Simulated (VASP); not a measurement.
# CsTaS2 (P-6m2) in VASP: relaxation of cell and atoms with PBE

Aim: the relaxation of cell and atoms of CsTaS2 with PBE.

Program: VASP 6.6.1. These are calculated values, not measurements. Logs are shortened: lines on timing, memory, paths and dates and some standing lists are left out, and cuts for length are marked.

### Step 1. The cell of the first run

The structure is hexagonal, space group P-6m2 (No. 187). The conventional cell has a = 3.314 Å, b = 3.314 Å, c = 7.999 Å, α = 90.00°, β = 90.00°, γ = 120.00°. Within 4.1 Å of Cs (site symmetry -6m2) lie 6 S at 3.10 Å and 6 Cs at 3.31 Å. Within 3.4 Å of Ta (site symmetry -6m2) lie 6 S at 2.47 Å and 6 Ta at 3.31 Å. S (site symmetry 3m) has 3 Ta at 2.47 Å and 3 Cs at 3.10 Å and 7 S at 3.12 to 3.31 Å within 3.4 Å.

### Step 2. Relaxation of cell and atoms, PBE

Input file INCAR:

```
  PREC = Accurate
  ENCUT = 500
  EDIFF = 1E-7
  ISMEAR = 0
  SIGMA = 0.1
  LREAL = F
  LASPH = T
  NELM = 120
  ALGO = Normal
  ISIF = 3
  LWAVE = F
  LCHARG = F
  GGA = PE
  IBRION = 2
  NSW = 90
  EDIFFG = -0.04
  GGA_COMPAT = F
  NELMIN = 4
```

Input file KPOINTS:

```
regular mesh
0
Gamma
  6 6 2
```

Input file POSCAR:

```
CsTaS2
1.0
    3.3140008500      0.0000000000      0.0000000000
   -1.6570004300      2.8700089300      0.0000000000
    0.0000000000      0.0000000000      7.9994389700
Cs Ta S
1 1 2
Direct
    0.3333333300      0.6666666700      0.5000000000
    0.0000000000      0.0000000000      0.0000000000
    0.6666666700      0.3333333300      0.8052246400
    0.6666666700      0.3333333300      0.1947753600
```

Potentials or basis: VASP PAW PBE potentials, release 64 (Cs_sv, Ta_pv, S).

Command:

```bash
$ cat potpaw_PBE.64/Cs_sv/POTCAR potpaw_PBE.64/Ta_pv/POTCAR potpaw_PBE.64/S/POTCAR > POTCAR
$ mpirun -np 1 vasp_std > vasp.out
```

OUTCAR:

```text
PREC = Accurate
   ENCUT = 500
   EDIFF = 1E-7
   ISMEAR = 0
   LREAL = F
   LASPH = T
   NELM = 120
   ISIF = 3
   GGA = PE
   IBRION = 2
   NSW = 90
   EDIFFG = -0.04
   NELMIN = 4

 ion  position               nearest neighbor table
   1  0.333  0.667  0.500-
   2  0.000  0.000  0.000-   3 2.47   4 2.47   3 2.47   4 2.47   3 2.47   4 2.47
   3  0.667  0.333  0.805-   2 2.47   2 2.47   2 2.47
   4  0.667  0.333  0.195-   2 2.47   2 2.47   2 2.47

  LATTYP: Found a hexagonal cell.
 ALAT       =     3.3140008500
 C/A-ratio  =     2.4138312970

  Lattice vectors:

 A1 = (   3.3140008500,   0.0000000000,   0.0000000000)
 A2 = (  -1.6570004300,   2.8700089300,   0.0000000000)
 A3 = (   0.0000000000,   0.0000000000,   7.9994389700)

Analysis of symmetry for initial positions (statically):
=====================================================================
 Subroutine PRICEL returns:
 Original cell was already a primitive cell.

 Routine SETGRP: Setting up the symmetry group for a
 hexagonal supercell.

 Subroutine GETGRP returns: Found 12 space group operations
 (whereof 12 operations were pure point group operations)
 out of a pool of 24 trial point group operations.

The static configuration has the point symmetry D_3h.

Analysis of symmetry for dynamics (positions and initial velocities):
=====================================================================
 Subroutine PRICEL returns:
 Original cell was already a primitive cell.

 Routine SETGRP: Setting up the symmetry group for a
 hexagonal supercell.

 Subroutine GETGRP returns: Found 12 space group operations
 (whereof 12 operations were pure point group operations)
 out of a pool of 24 trial point group operations.

The dynamic configuration has the point symmetry D_3h.

 Subroutine INISYM returns: Found 12 space group operations
 (whereof 12 operations are pure point group operations),
 and found     1 'primitive' translations

----------------------------------------------------------------------------------------

                                     Primitive cell

  volume of cell :      76.0844

  direct lattice vectors                    reciprocal lattice vectors
     3.314000850  0.000000000  0.000000000     0.301750073  0.174215486  0.000000000
    -1.657000430  2.870008930  0.000000000     0.000000000  0.348430972  0.000000000
     0.000000000  0.000000000  7.999438970     0.000000000  0.000000000  0.125008767
[... 80 lines left out ...]
   NSW    =     90    number of steps for IOM
   IBRION =      2    ionic relax: 0-MD 1-quasi-New 2-CG
   NFREE  =      1    steps in history (QN), initial steepest desc. (CG)
   ISIF   =      3    stress and relaxation
   ISYM   =      2    0-nonsym 1-usesym 2-fastsym
   POTIM  = 0.5000    time-step for ionic-motion
   TEBEG  =    0.0;   TEEND  =   0.0 temperature during run
   PSTRESS=    0.0 pullay stress
   NELECT =      32.0000    total number of electrons
   NUPDOWN=      -1.0000    fix difference up-down
   EMIN   =  10.00;   EMAX   =-10.00  energy-range for DOS
   EFERMI =   0.00;   METHOD = LEGACY
   ISMEAR =     0;   SIGMA  =   0.10  broadening in eV -4-tet -1-fermi 0-gaus
   EFERMI_NEDOS =   21; number of points for ismear=-14 and -15
   IALGO  =     38    algorithm
   IMIX   =      4    mixing-type and parameters
     AMIX     =   0.40;   BMIX     =  1.00
     AMIX_MAG =   1.60;   BMIX_MAG =  1.00
  volume/ion in A,a.u.               =      19.02       128.36
  Fermi-wavevector in a.u.,A,eV,Ry     =   1.226572  2.317885 20.469676  1.504479
  Thomas-Fermi vector in A             =   2.361568
   LORBIT       =      0    0 simple, 1 ext, 2 COOP (PROOUT), +10 PAW based schemes
   GGA     = PE    functional components
   LHFCALC =     F    Hartree Fock is set to
   AEXX    =    0.0000 exact exchange contribution
   IVDW    =     0    specifies the selected vdW correction
   LEPSILON=     F    determine dielectric tensor
   LRPA    =     F    only Hartree local field effects (RPA)
 conjugate gradient relaxation of ions
 non-spin polarized calculation
 Gauss-broadening in eV      SIGMA  =   0.10
  energy-cutoff  :      500.00
  volume of cell :       76.08
 maximum number of plane-waves:      1950
   NGX = 13   NGY = 13   NGZ = 29

--------------------------------------- Ionic step        1  -------------------------------------------

 number of electron      31.9999993 magnetization

 Free energy of the ion-electron system (eV)
  ---------------------------------------------------
  ext. energy  EPLUGINS =         0.00000000
  ---------------------------------------------------
  free energy    TOTEN  =       -24.18026032 eV

  energy without entropy =      -24.17871587  energy(sigma->0) =      -24.17948809

------------------------ aborting loop because EDIFF is reached ----------------------------------------

  FORCE on cell =-STRESS in cart. coord.  units (eV):
  Direction    XX          YY          ZZ          XY          YZ          ZX
  --------------------------------------------------------------------------------------
  -------------------------------------------------------------------------------------
  Total        8.8232541      8.8232541      6.0715924     -0.0000000      0.0000000      0.0000000
  in kB      185.7992579    185.7992586    127.8550238     -0.0000003      0.0000000      0.0000000
  external PRESSURE =     166.4845134 kB  Pullay stress =       0.0000000 kB
[... 25 lines left out ...]
--------------------------------------- Ionic step        2  -------------------------------------------

 number of electron      32.0000002 magnetization

 E-fermi :   5.5692     XC(G=0):  -9.8576

 val. band max:        5.2695835225   @ k =   0.0000   0.0000   0.5000
 cond. band min:       5.8859773329   @ k =   0.5000   0.0000   0.5000
 fundamental gap:      0.6163938104
 Fermi energy:         5.5692495043

 k-point     1 :       0.0000    0.0000    0.0000
  band No.  band energies     occupation
      1     -30.4723      2.00000
      2     -30.4197      2.00000
      3     -30.4197      2.00000
      4     -18.7656      2.00000
      5      -8.9356      2.00000
      6      -8.3756      2.00000
[... 500 lines left out ...]
--------------------------------------- Ionic step        7  -------------------------------------------

 number of electron      32.0000000 magnetization

 Free energy of the ion-electron system (eV)
  ---------------------------------------------------
  ext. energy  EPLUGINS =         0.00000000
  ---------------------------------------------------
  free energy    TOTEN  =       -24.89566574 eV

  energy without entropy =      -24.89377798  energy(sigma->0) =      -24.89472186

 E-fermi :   6.5415     XC(G=0): -10.3126

 val. band max:        6.5133918894   @ k =   0.0000   0.0000   0.5000
 cond. band min:       6.6269806683   @ k =   0.5000   0.0000   0.5000
 fundamental gap:      0.1135887789
 Fermi energy:         6.5415442904

 k-point     1 :       0.0000    0.0000    0.0000
  band No.  band energies     occupation
      1     -29.1950      2.00000
      2     -29.1315      2.00000
      3     -29.1315      2.00000
      4     -18.0542      2.00000
      5      -8.7978      2.00000
      6      -7.7784      2.00000
[... 342 lines left out ...]
  FREE ENERGIE OF THE ION-ELECTRON SYSTEM (eV)
  ---------------------------------------------------
  free  energy   TOTEN  =       -24.8956657352 eV

  energy  without entropy=      -24.8937779767  energy(sigma->0) =      -24.89472186

 reached required accuracy - stopping structural energy minimisation
```

CONTCAR:

```text
CsTaS2
   1.00000000000000
     3.5454985393741945   -0.0000000004038868    0.0000000000000000
    -1.7727492753861458    3.0704918113207698    0.0000000000000000
     0.0000000000000000   -0.0000000000000000    8.2884920735273777
  Cs              Ta              S
     1     1     2
Direct
     0.3333333300000021    0.6666666699999979    0.5000000000000000
     0.0000000000000000    0.0000000000000000    0.0000000000000000
     0.6666666699999979    0.3333333300000021    0.8190463559954391
     0.6666666699999979    0.3333333300000021    0.1809536440045609

  0.00000000E+00  0.00000000E+00  0.00000000E+00
  0.00000000E+00  0.00000000E+00  0.00000000E+00
  0.00000000E+00  0.00000000E+00  0.00000000E+00
  0.00000000E+00  0.00000000E+00  0.00000000E+00
```

It took 1.7 min on 1 thread of Intel Xeon (Emerald Rapids), shared host; peak memory 0.2 GiB.

Results:

```yaml
Free_energy: -24.8957 eV
Relaxed_volume: 22.56 Å³/atom
Relaxed_cell: a = 3.545 Å, b = 3.545 Å, c = 8.288 Å, α = 90.00°, β = 90.00°, γ = 120.00°
Space_group_after_relaxing_to_0.1_Å: P-6m2 (No. 187)
Energy_gained_by_relaxing: 178.9 meV/atom
Ionic_steps: 7
Pressure_after_relaxing: 0.0 GPa
Largest_force_after_relaxing: 0.021 eV/Å
Band_gap_on_the_k_mesh: 0.11 eV (least direct gap 0.61 eV)
```

Forces in eV/Å, atoms in the order of the input:
```
Cs   0.000  0.000  0.000
Ta   0.000  0.000  0.000
S    0.000  0.000 -0.021
S    0.000  0.000  0.021
```

The path:
```
step  energy change (eV)  largest force (eV/Å)  pressure (GPa)  volume (Å³)
   1              0.0000                0.5720           16.65        76.08
   2             -0.2429                1.7868           -8.87        99.96
   3             -0.5743                1.3638           -1.01        88.34
   4             -0.7003                0.3665           -0.04        89.33
   5             -0.7033                0.1711            0.17        89.51
   6             -0.7125                0.0689            0.09        89.87
   7             -0.7154                0.0209            0.02        90.23
```

Final structure:
```
Cs Ta S
1.0
     3.54550    0.00000    0.00000
    -1.77275    3.07049    0.00000
     0.00000    0.00000    8.28849
Cs Ta S
1 1 2
Direct
  0.33333 0.66667 0.50000
  0.00000 0.00000 0.00000
  0.66667 0.33333 0.81905
  0.66667 0.33333 0.18095
```

Caveat: the volume moved by over 15 % at a fixed basis, so the end points are rough; spin-orbit coupling is left out, which moves the levels of the heavy elements.
